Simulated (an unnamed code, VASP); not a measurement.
## One calculation of Si24C23, two programs

```
CELL_PARAMETERS angstrom
-6.18387 0.00000 -5.07429
3.09194 5.35539 -5.07429
3.09194 -5.35539 -5.07429
ATOMIC_POSITIONS crystal
Si 0.66761 0.33428 0.50095
Si 0.33151 0.99818 0.16485
Si 0.50109 0.16801 0.83071
Si 0.99737 0.16776 0.33468
Si 0.50134 0.66404 0.33442
Si 0.16605 0.33362 0.00030
Si 0.83395 0.00340 0.66619
Si 0.66696 0.83364 0.99939
Si 0.33673 0.49952 0.66728
Si 0.16697 0.83272 0.50029
Si 0.83286 0.50061 0.17006
Si 0.00113 0.66779 0.83446
Si 0.33569 0.16360 0.49024
Si 0.99730 0.83370 0.16802
Si 0.16704 0.00135 0.83064
Si 0.65691 0.00235 0.33027
Si 0.16715 0.49924 0.33375
Si 0.83258 0.16708 0.00049
Si 0.50042 0.83382 0.66591
Si 0.33468 0.66397 0.00037
Si 0.00385 0.33363 0.66676
Si 0.83343 0.67052 0.50029
Si 0.49693 0.32357 0.16902
Si 0.66696 0.50010 0.83719
C 0.20701 0.87368 0.04035
C 0.37790 0.04343 0.70242
C 0.86908 0.04457 0.21009
C 0.37676 0.53575 0.21124
C 0.04156 0.20837 0.87573
C 0.70604 0.88157 0.54086
C 0.54170 0.70906 0.87490
C 0.21490 0.37420 0.53937
C 0.04239 0.70823 0.37503
C 0.70753 0.37270 0.04823
C 0.87637 0.54304 0.70971
C 0.54352 0.37736 0.71265
C 0.20479 0.03962 0.37243
C 0.37296 0.20576 0.03812
C 0.87931 0.21019 0.54403
C 0.37565 0.70823 0.54166
C 0.04156 0.37499 0.20898
C 0.70833 0.04231 0.87490
C 0.53910 0.87145 0.20629
C 0.20884 0.54106 0.87488
C 0.04155 0.87550 0.70772
C 0.71070 0.54598 0.37686
C 0.87439 0.70822 0.04217
```

Change from the starting cell: C vacancy (site b), charge +0, atoms relaxed at the host's cell.

Alike in both runs: functional PBE; k mesh 2 × 2 × 2; occupations gaussian, width 0.01 eV; no spin polarisation.

The unnamed code relaxed the structure, and its values are those at the end. VASP's run is a single point on that final structure, the one shown.

```csv
,VASP,unnamed code
version,VASP 6.6.1,unnamed code
potentials or method,"VASP PAW PBE potentials, release 64 (Si, C)","scalar-relativistic, plane waves, PAW"
plane-wave cutoff (eV),520,420
valence electrons in the cell,188,188
```

VASP gave:

```
gap on the k mesh at the Fermi level (eV) : none
rms of the force components (eV/Å)        : 0.004
```

**Question.** Which values does the unnamed code return?

**Answer.** gap on the k mesh at the Fermi level (eV): none; rms of the force components (eV/Å): 0.003.

A gap of «none» marks a metal or a gap that the smearing closes.

The k mesh is coarse, so the values compare programs but aren't converged.

Run times:

|  | unnamed code | VASP |
| --- | --- | --- |
| wall time | 8.5 s | not given |
| run on | 4 threads | 1 core |
| processor | AMD EPYC 9R45 (Zen 5) | Intel Xeon 6975P-C (Granite Rapids) |
| launch command | `dft run input.yaml --threads 4 --pin off --max-ram 8192MiB --backend cpu --events-out ev --progress --plain --runs-dir out` | `mpirun -np 1 vasp_std > vasp.out` |

Each run was timed once on a host shared with other jobs, which can slow it. The unnamed code's time covers its whole relaxation, of 5 steps. The unnamed code was a development build.
